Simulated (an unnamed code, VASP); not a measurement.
**HgS in VASP and in the unnamed code**

The input INCAR:

```
PREC     = Accurate       # precision mode
ENCUT    = 500            # plane-wave cutoff, eV
EDIFF    = 1E-7           # SCF threshold, eV
ISMEAR   = 0              # smearing method
SIGMA    = 0.02           # smearing width, eV
LREAL    = F              # projectors in reciprocal space
LASPH    = T              # aspherical terms in the spheres
NELM     = 120            # most SCF steps
ALGO     = Normal         # electronic algorithm
ISIF     = 3              # what is computed and relaxed
LWAVE    = F              # write WAVECAR
LCHARG   = F              # write CHGCAR
IBRION   = 2              # ionic algorithm
NSW      = 70             # ionic steps
EDIFFG   = -0.005         # ionic threshold
GGA_COMPAT= F            
NELMIN   = 4
```

File KPOINTS:

```
Automatic mesh
0
Gamma
  9 9 4
```

Contents of POSCAR:

```
HgS
1.0
    4.1622835390      0.0000000000      0.0000000000
   -2.0811417695      3.6046432825      0.0000000000
    0.0000000000      0.0000000000      9.5048359081
Hg S
3 3
Direct
    0.7136168734      0.0000000000      0.6666666667
    0.0000000000      0.7136168734      0.3333333333
    0.2863831266      0.2863831266      0.0000000000
    0.4986027286      0.0000000000      0.1666666667
    0.0000000000      0.4986027286      0.8333333333
    0.5013972714      0.5013972714      0.5000000000
```

Input for the unnamed code:

```yaml
crystal:
  lattice:
    - [4.162283561, 0.0, 0.0]
    - [-2.0811417805, 3.6046433016, 0.0]
    - [0.0, 0.0, 9.5048359422]
  atoms:
    - { symbol: Hg, position: [0.7136168901, 0.0, 0.6666666667] }
    - { symbol: Hg, position: [0.0, 0.7136168901, 0.3333333333] }
    - { symbol: Hg, position: [0.2863831099, 0.2863831099, 0.0] }
    - { symbol: S, position: [0.498602722, 0.0, 0.1666666667] }
    - { symbol: S, position: [0.0, 0.498602722, 0.8333333333] }
    - { symbol: S, position: [0.501397278, 0.501397278, 0.5] }
basis:
  ecutwfc: 420
kpoints:
  mp_grid: { grid: [9, 9, 4] }
hamiltonian:
  xc: lda
scf:
  occupations: { method: gaussian, width: 0.02 }
output:
  forces: true
  stress: true
  eigenvalues: true
relax:
  adjacent_minimum: "off"
  f_tol: 0.005
  max_steps: 50
  cell: { stress_tol: 0.05 }
```

Alike in both runs: task relaxation of cell and atoms; functional LDA; k mesh 9 × 9 × 4; occupations gaussian, width 0.02 eV; no spin polarisation.

```csv
,VASP,unnamed code
version,VASP 6.6.1,unnamed code
potentials or method,"VASP PAW LDA potentials, release 64 (Hg, S)","scalar-relativistic, plane waves, PAW"
plane-wave cutoff (eV),500,420
valence electrons in the cell,54,78
```

```tsv
	VASP	unnamed code	unnamed code less VASP
gap on the k mesh at the Fermi level, each at its own relaxed structure (eV)	0.87	0.98	+0.108
relaxed volume (Å³/atom)	21.85	21.83	-0.022
relaxed length of the cell vector where the two differ most in proportion (Å)	9.298	9.282	-0.0163
```

LDA's correlation is that of Perdew and Zunger in VASP and of Perdew and Wang (1992) in the unnamed code. VASP's potentials hold 54 valence electrons a cell and the unnamed code's 78, so a difference there can come from the potentials and not from the codes.

Neither program's run includes spin-orbit coupling.

Run times:

- unnamed code: 33 s of wall time on 4 threads of an Intel Xeon Platinum 8488C (Sapphire Rapids), started by `dft run input.yaml --threads 4 --pin off --max-ram 10240MiB --backend cpu --events-out ev --progress --plain --runs-dir out`.

Each time is that of a single run on a host shared with other jobs, which can slow it. The unnamed code's time covers its whole relaxation, of 8 steps. The unnamed code was a development build. These times show the scale of the cost.
